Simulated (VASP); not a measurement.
# Co (P6_3/mmc) in VASP: a series of runs

The runs below take Co through single point, with PBE.

All numbers are computed with VASP 6.6.1; they aren't measurements. Logs are shortened: lines on timing, memory, paths and dates and some standing lists are left out, and cuts for length are marked.

**1. The cell of the first run**

Symmetry: P6_3/mmc, No. 194, hexagonal system. The conventional cell has a = 2.558 Å, b = 2.558 Å, c = 4.132 Å, α = 90.00°, β = 90.00°, γ = 120.00°. Within 3.4 Å of Co (site symmetry -6m2) lie 12 Co at 2.54 to 2.56 Å.

**2. Single point, PBE, collinear spin, ferromagnetic start (11.71 Å³/atom)**

Contents of INCAR:

```
SYSTEM = Co
  PREC = Accurate
  ENCUT = 520
  EDIFF = 1E-6
  ISMEAR = -1
  SIGMA = 0.05
  LREAL = .FALSE.
  LASPH = .TRUE.
  NELM = 150
  ALGO = Normal
  ISIF = 2
  LWAVE = .FALSE.
  LCHARG = .FALSE.
  ISPIN = 2
  MAGMOM = -1.69 -1.69
  LORBIT = 11
  LMAXMIX = 4
  GGA = PE
  NBANDS = 20
```

Contents of KPOINTS:

```
regular mesh
0
G
  24 24 13
  0 0 0
```

Contents of POSCAR:

```
Co
1.0
    2.5583181128      0.0000000000      0.0000000000
   -1.2791590564      2.2155684766      0.0000000000
    0.0000000000      0.0000000000      4.1324500572
Co
2
Direct
    0.3333333333      0.6666666667      0.2500000000
    0.6666666667      0.3333333333      0.7500000000
```

Potentials or basis: VASP PAW PBE potentials, release 64 (Co).

On the command line:

```bash
> cat potpaw_PBE.64/Co/POTCAR > POTCAR
> mpirun -np 1 vasp_std > vasp.out
```

OUTCAR:

```text
SYSTEM = Co
   PREC = Accurate
   ENCUT = 520
   EDIFF = 1E-6
   ISMEAR = -1
   LREAL = .FALSE.
   LASPH = .TRUE.
   NELM = 150
   ISIF = 2
   ISPIN = 2
   LORBIT = 11
   GGA = PE

 ion  position               nearest neighbor table
   1  0.333  0.667  0.250-   2 2.54   2 2.54   2 2.54   2 2.54   2 2.54   2 2.54
   2  0.667  0.333  0.750-   1 2.54   1 2.54   1 2.54   1 2.54   1 2.54   1 2.54

  LATTYP: Found a hexagonal cell.
 ALAT       =     2.5583181128
 C/A-ratio  =     1.6152995347

  Lattice vectors:

 A1 = (   2.5583181128,   0.0000000000,   0.0000000000)
 A2 = (  -1.2791590564,   2.2155684766,   0.0000000000)
 A3 = (   0.0000000000,   0.0000000000,   4.1324500572)

Analysis of symmetry for initial positions (statically):
=====================================================================
 Subroutine PRICEL returns:
 Original cell was already a primitive cell.

 Routine SETGRP: Setting up the symmetry group for a
 hexagonal supercell.

 Subroutine GETGRP returns: Found 24 space group operations
 (whereof 12 operations were pure point group operations)
 out of a pool of 24 trial point group operations.

The static configuration has the point symmetry D_3d.
 The point group associated with its full space group is D_6h.

Analysis of symmetry for dynamics (positions and initial velocities):
=====================================================================
 Subroutine PRICEL returns:
 Original cell was already a primitive cell.

 Routine SETGRP: Setting up the symmetry group for a
 hexagonal supercell.

 Subroutine GETGRP returns: Found 24 space group operations
 (whereof 12 operations were pure point group operations)
 out of a pool of 24 trial point group operations.

The dynamic configuration has the point symmetry D_3d.
 The point group associated with its full space group is D_6h.

Analysis of structural, dynamic, and magnetic symmetry:
=====================================================================
 Subroutine PRICEL returns:
 Original cell was already a primitive cell.

 Routine SETGRP: Setting up the symmetry group for a
 hexagonal supercell.

 Subroutine GETGRP returns: Found 24 space group operations
 (whereof 12 operations were pure point group operations)
 out of a pool of 24 trial point group operations.

The overall configuration has the point symmetry D_3d.
 The point group associated with its full space group is D_6h.

 Subroutine INISYM returns: Found 24 space group operations
 (whereof 12 operations are pure point group operations),
 and found     1 'primitive' translations

----------------------------------------------------------------------------------------

                                     Primitive cell

  volume of cell :      23.4233

  direct lattice vectors                    reciprocal lattice vectors
     2.558318113  0.000000000  0.000000000     0.390881804  0.225675715  0.000000000
    -1.279159056  2.215568477  0.000000000     0.000000000  0.451351430  0.000000000
     0.000000000  0.000000000  4.132450057     0.000000000  0.000000000  0.241987196

  length of vectors
     2.558318113  2.558318113  4.132450057     0.451351430  0.451351430  0.241987196

  position of ions in fractional coordinates (direct lattice)
     0.333333333  0.666666667  0.250000000
     0.666666667  0.333333333  0.750000000

  ion indices of the primitive-cell ions
   primitive index   ion index
                 1           1
                 2           2

----------------------------------------------------------------------------------------

 KPOINTS: regular mesh

Automatic generation of k-mesh.
 Grid dimensions read from file:
 generate k-points for:   24   24   13

 Generating k-lattice:

  Cartesian coordinates                     Fractional coordinates (reciprocal lattice)
     0.016286742  0.009403155  0.000000000     0.041666667 -0.000000000  0.000000000
     0.000000000  0.018806310  0.000000000     0.000000000  0.041666667  0.000000000
     0.000000000  0.000000000  0.018614400     0.000000000  0.000000000  0.076923077

  Length of vectors
     0.018806310  0.018806310  0.018614400

  Shift w.r.t. Gamma in fractional coordinates (k-lattice)
     0.000000000  0.000000000  0.000000000

 Subroutine IBZKPT returns following result:
 ===========================================

 Found    427 irreducible k-points:

 Following reciprocal coordinates:
            Coordinates               Weight
  0.000000  0.000000  0.000000      1.000000
  0.041667  0.000000  0.000000      6.000000
  0.083333  0.000000  0.000000      6.000000
  0.125000 -0.000000  0.000000      6.000000
  0.166667  0.000000  0.000000      6.000000
  0.208333 -0.000000  0.000000      6.000000
[... 16 lines left out ...]
  0.416667  0.041667  0.000000     12.000000
  0.458333  0.041667  0.000000     12.000000
 [... further k-points ...]
   k-points           NKPTS =    427   k-points in BZ     NKDIM =    427   number of bands    NBANDS=     20
   number of dos      NEDOS =    301   number of ions     NIONS =      2
   total plane-waves  NPLWV =  12800
   dimension x,y,z NGX =    20 NGY =   20 NGZ =   32
   dimension x,y,z NGXF=    40 NGYF=   40 NGZF=   64
   ions per type =               2
   NGX,Y,Z   is equivalent  to a cutoff of  13.00, 13.00, 12.87 a.u.
   NGXF,Y,Z  is equivalent  to a cutoff of  25.99, 25.99, 25.75 a.u.
 SYSTEM =  Co
   PREC   = accura    normal or accurate (medium, high low for compatibility)
   ISTART =      0    job   : 0-new  1-cont  2-samecut
   ICHARG =      2    charge: 1-file 2-atom 10-const
   ISPIN  =      2    spin polarized calculation?
   LNONCOLLINEAR =      F non collinear calculations
   LSORBIT =      F    spin-orbit coupling
   LASPH  =      T    aspherical Exc in radial PAW
   ENCUT  =  520.0 eV  38.22 Ry    6.18 a.u.   4.76  4.76  7.68*2*pi/ulx,y,z
   NELM   =    150;   NELMIN=  2; NELMDL= -5     # of ELM steps
   EDIFF  = 0.1E-05   stopping-criterion for ELM
   LREAL  =      F    real-space projection
   EDIFFG = 0.1E-04   stopping-criterion for IOM
   NSW    =      0    number of steps for IOM
   IBRION =     -1    ionic relax: 0-MD 1-quasi-New 2-CG
   NFREE  =      0    steps in history (QN), initial steepest desc. (CG)
   ISIF   =      2    stress and relaxation
   ISYM   =      2    0-nonsym 1-usesym 2-fastsym
   POTIM  = 0.5000    time-step for ionic-motion
   TEBEG  =    0.0;   TEEND  =   0.0 temperature during run
   PSTRESS=    0.0 pullay stress
   NELECT =      18.0000    total number of electrons
   NUPDOWN=      -1.0000    fix difference up-down
   EMIN   =  10.00;   EMAX   =-10.00  energy-range for DOS
   EFERMI =   0.00;   METHOD = LEGACY
   ISMEAR =    -1;   SIGMA  =   0.05  broadening in eV -4-tet -1-fermi 0-gaus
   EFERMI_NEDOS =   21; number of points for ismear=-14 and -15
   IALGO  =     38    algorithm
   IMIX   =      4    mixing-type and parameters
     AMIX     =   0.40;   BMIX     =  1.00
     AMIX_MAG =   1.60;   BMIX_MAG =  1.00
  volume/ion in A,a.u.               =      11.71        79.03
  Fermi-wavevector in a.u.,A,eV,Ry     =   1.499512  2.833666 30.593185  2.248536
  Thomas-Fermi vector in A             =   2.611132
   LORBIT       =     11    0 simple, 1 ext, 2 COOP (PROOUT), +10 PAW based schemes
   GGA     = PE    functional components
   LHFCALC =     F    Hartree Fock is set to
   AEXX    =    0.0000 exact exchange contribution
   IVDW    =     0    specifies the selected vdW correction
   LEPSILON=     F    determine dielectric tensor
   LRPA    =     F    only Hartree local field effects (RPA)
 spin polarized calculation
  energy-cutoff  :      520.00
  volume of cell :       23.42
 maximum number of plane-waves:       651
 NGX is ok and might be reduce to    20
   NGX =  9   NGY =  9   NGZ = 15

 number of electron      18.0000013 magnetization      -3.3091662

 Free energy of the ion-electron system (eV)
  ---------------------------------------------------
  ext. energy  EPLUGINS =         0.00000000
  ---------------------------------------------------
  free energy    TOTEN  =       -13.99564256 eV

  energy without entropy =      -13.97990484  energy(sigma->0) =      -13.98777370

 E-fermi :   9.2176     XC(G=0): -12.9607

 val. band max:        9.2159180674   @ k =   0.0417   0.0417   0.1538
 cond. band min:       9.2179517426   @ k =   0.2917   0.0833   0.4615
 fundamental gap:      0.0020336752
 Fermi energy:         9.2176056362

 spin component 1

 k-point     1 :       0.0000    0.0000    0.0000
  band No.  band energies     occupation
      1       0.7281      1.00000
      2       5.3931      1.00000
      3       8.3763      1.00000
      4       8.3994      1.00000
      5       8.3994      1.00000
      6       8.7259      0.99995
[... 12 lines left out ...]
     19      34.0587      0.00000
     20      34.0587      0.00000
[... 507 lines left out ...]
 k-point    24 :       0.4583    0.0417    0.0000
  band No.  band energies     occupation
      1       5.6383      1.00000
      2       6.0877      1.00000
      3       6.3583      1.00000
      4       7.4758      1.00000
      5       8.2489      1.00000
      6       8.3309      1.00000
[... 12 lines left out ...]
     19      30.7855      0.00000
     20      32.6474      0.00000

 [... further k-points ...]

 spin component 2

 k-point     1 :       0.0000    0.0000    0.0000
  band No.  band energies     occupation
      1       0.7532      1.00000
      2       4.4265      1.00000
      3       6.7016      1.00000
      4       6.7142      1.00000
      5       6.7142      1.00000
      6       6.9882      1.00000
[... 12 lines left out ...]
     19      33.7858      0.00000
     20      33.8588      0.00000
[... 507 lines left out ...]
 k-point    24 :       0.4583    0.0417    0.0000
  band No.  band energies     occupation
      1       4.7717      1.00000
      2       4.8488      1.00000
      3       5.0799      1.00000
      4       6.5584      1.00000
      5       6.7598      1.00000
      6       6.7847      1.00000
[... 12 lines left out ...]
     19      30.4579      0.00000
     20      32.3516      0.00000

 [... further k-points ...]
[... 5 lines left out ...]
  --------------------------------------------------------------------------------------
  -------------------------------------------------------------------------------------
  Total       -2.0508451     -2.0508451     -1.9882061     -0.0000000      0.0000000     -0.0000000
  in kB     -140.2801137   -140.2801137   -135.9955343     -0.0000000      0.0000000     -0.0000000
  external PRESSURE =    -138.8519206 kB  Pullay stress =       0.0000000 kB

 VOLUME and BASIS-vectors are now :
 -----------------------------------------------------------------------------
  energy-cutoff  :      520.00
  volume of cell :       23.42
      direct lattice vectors                 reciprocal lattice vectors
     2.558318113  0.000000000  0.000000000     0.390881804  0.225675715  0.000000000
    -1.279159056  2.215568477  0.000000000     0.000000000  0.451351430  0.000000000
     0.000000000  0.000000000  4.132450057     0.000000000  0.000000000  0.241987196

 POSITION                                       TOTAL-FORCE (eV/Angst)
 -----------------------------------------------------------------------------------
     -0.00000      1.47705      1.03311         0.000000      0.000000      0.000000
      1.27916      0.73852      3.09934        -0.000000     -0.000000      0.000000
 -----------------------------------------------------------------------------------
    total drift:                               -0.000000      0.000000     -0.000000

  FREE ENERGIE OF THE ION-ELECTRON SYSTEM (eV)
  ---------------------------------------------------
  free  energy   TOTEN  =       -13.9956425564 eV

  energy  without entropy=      -13.9799048445  energy(sigma->0) =      -13.98777370

 total charge

# of ion       s       p       d       tot
------------------------------------------
    1        0.458   0.459   7.218   8.134
    2        0.458   0.459   7.218   8.134
--------------------------------------------------
tot          0.916   0.917  14.435  16.269

 magnetization (x)

# of ion       s       p       d       tot
------------------------------------------
    1        0.014   0.053  -1.758  -1.691
    2        0.014   0.053  -1.758  -1.691
--------------------------------------------------
tot          0.028   0.106  -3.516  -3.382
```

Wall time 2.5 min (1 thread of Intel Xeon 6975P-C (Granite Rapids), shared host); peak memory 0.36 GiB.

What came out:

```
Free energy                                           : -13.9956 eV
Pressure                                              : -13.9 GPa
Net moment                                            : -3.31 μB per cell
Site moments                                          : Co -1.69 μB
Valence electrons inside the program's atomic spheres : Co 8.13
```

Stress tensor (GPa, compression positive):
```
-14.03   0.00   0.00
  0.00 -14.03   0.00
  0.00   0.00 -13.60
```

Caveat: the cell stands under tension.

**3. Single point, PBE**

This run uses another cell than the first one, of 10.37 Å³/atom.

Contents of INCAR:

```
SYSTEM = Co
ALGO     = Normal         ! electronic algorithm
EDIFF    = 1E-6           ! SCF threshold, eV
ENCUT    = 690            ! plane-wave cutoff, eV
GGA      = PE             ! functional
GGA_COMPAT= .FALSE.      
ISIF     = 2              ! what is computed and relaxed
ISMEAR   = -1             ! smearing method
LASPH    = .TRUE.         ! aspherical terms in the spheres
LCHARG   = .FALSE.        ! write CHGCAR
LREAL    = .FALSE.        ! projectors in reciprocal space
LWAVE    = .FALSE.        ! write WAVECAR
NBANDS   = 24             ! bands
NELM     = 120            ! most SCF steps
PREC     = Accurate       ! precision mode
SIGMA    = 0.1            ! smearing width, eV
```

Contents of KPOINTS:

```
k-points
0
G
  4 4 2
  0 0 0
```

Contents of POSCAR:

```
Co
1.0
    2.4583936733      0.0000000000      0.0000000000
   -1.2291968366      2.1290313736      0.0000000000
    0.0000000000      0.0000000000      3.9606917934
Co
2
Direct
    0.3333333333      0.6666666667      0.2500000000
    0.6666666667      0.3333333333      0.7500000000
```

Potentials or basis: VASP PAW PBE potentials, release 64 (Co_sv).

On the command line:

```bash
> cat potpaw_PBE.64/Co_sv/POTCAR > POTCAR
> mpirun -np 1 vasp_std > vasp.out
```

OUTCAR:

```text
SYSTEM = Co
   EDIFF = 1E-6
   ENCUT = 690
   GGA = PE
   ISIF = 2
   ISMEAR = -1
   LASPH = .TRUE.
   LREAL = .FALSE.
   NELM = 120
   PREC = Accurate

 ion  position               nearest neighbor table
   1  0.333  0.667  0.250-   2 2.44   2 2.44   2 2.44   2 2.44   2 2.44   2 2.44
   2  0.667  0.333  0.750-   1 2.44   1 2.44   1 2.44   1 2.44   1 2.44   1 2.44

  LATTYP: Found a hexagonal cell.
 ALAT       =     2.4583936733
 C/A-ratio  =     1.6110893208

  Lattice vectors:

 A1 = (   2.4583936733,   0.0000000000,   0.0000000000)
 A2 = (  -1.2291968366,   2.1290313736,   0.0000000000)
 A3 = (   0.0000000000,   0.0000000000,   3.9606917934)

Analysis of symmetry for initial positions (statically):
=====================================================================
 Subroutine PRICEL returns:
 Original cell was already a primitive cell.

 Routine SETGRP: Setting up the symmetry group for a
 hexagonal supercell.

 Subroutine GETGRP returns: Found 24 space group operations
 (whereof 12 operations were pure point group operations)
 out of a pool of 24 trial point group operations.

[... 142 lines left out ...]
  ---------------------------------------------------
  free energy    TOTEN  =       -14.02863092 eV

  energy without entropy =      -13.89417502  energy(sigma->0) =      -13.96140297

 E-fermi :  12.7991     XC(G=0): -14.2027

 val. band max:       12.5639789471   @ k =   0.0000   0.0000   0.0000
 cond. band min:      12.8289713233   @ k =   0.0000   0.0000   0.0000
 fundamental gap:      0.2649923762
 Fermi energy:        12.7990551683

 k-point     1 :       0.0000    0.0000    0.0000
  band No.  band energies     occupation
      1     -82.4485      2.00000
      2     -82.3760      2.00000
      3     -45.9285      2.00000
      4     -45.5388      2.00000
      5     -45.5388      2.00000
      6     -45.5246      2.00000
[... 205 lines left out ...]
     23      24.9282      0.00000
     24      24.9282      0.00000

------------------------ aborting loop because EDIFF is reached ----------------------------------------

  FORCE on cell =-STRESS in cart. coord.  units (eV):
  Direction    XX          YY          ZZ          XY          YZ          ZX
  --------------------------------------------------------------------------------------
  -------------------------------------------------------------------------------------
  Total       -0.8619864     -0.8619864      0.2714643     -0.0000000     -0.0000000     -0.0000000
  in kB      -66.6202829    -66.6202829     20.9806435     -0.0000000     -0.0000000     -0.0000000
  external PRESSURE =     -37.4199741 kB  Pullay stress =       0.0000000 kB

 VOLUME and BASIS-vectors are now :
 -----------------------------------------------------------------------------
  energy-cutoff  :      690.00
  volume of cell :       20.73
      direct lattice vectors                 reciprocal lattice vectors
     2.458393673  0.000000000  0.000000000     0.406769677  0.234848582  0.000000000
    -1.229196837  2.129031374  0.000000000     0.000000000  0.469697165  0.000000000
     0.000000000  0.000000000  3.960691793     0.000000000  0.000000000  0.252481145

 POSITION                                       TOTAL-FORCE (eV/Angst)
 -----------------------------------------------------------------------------------
     -0.00000      1.41935      0.99017         0.000000      0.000000      0.000000
      1.22920      0.70968      2.97052        -0.000000     -0.000000      0.000000
 -----------------------------------------------------------------------------------
    total drift:                               -0.000000      0.000000     -0.000000

  FREE ENERGIE OF THE ION-ELECTRON SYSTEM (eV)
  ---------------------------------------------------
  free  energy   TOTEN  =       -14.0286309195 eV

  energy  without entropy=      -13.8941750196  energy(sigma->0) =      -13.96140297
```

stdout:

```text
POSCAR found type information on POSCAR Co
 POSCAR found :  1 types and       2 ions
 scaLAPACK will be used
 LDA part: xc-table for (Slater+PW92), standard interpolation
 POSCAR, INCAR and KPOINTS ok, starting setup
 FFT: planning ... GRIDC
 FFT: planning ... GRID_SOFT
 FFT: planning ... GRID
 WAVECAR not read
 entering main loop
```

Run time: 7.5 s. Hardware: 1 thread of AMD EPYC 7R13 (Zen 3), shared host; peak memory 0.12 GiB.

Results:

```yaml
Free_energy: -14.0286 eV
Pressure: -3.7 GPa
Band_gap_on_the_k_mesh: zero (bands 17 and 18 overlap by 1.01 eV)
```

Caveat: the k points lie up to 0.79 Å⁻¹ apart, too coarse for converged energies and pressures of a metal; the run has no spin polarisation. Spin polarisation is off, so any magnetic state and its effect on volume and gap are missing.

[end of part 1 of 2]

The gap in the log of VASP goes by the Fermi energy; the results here count the filled bands.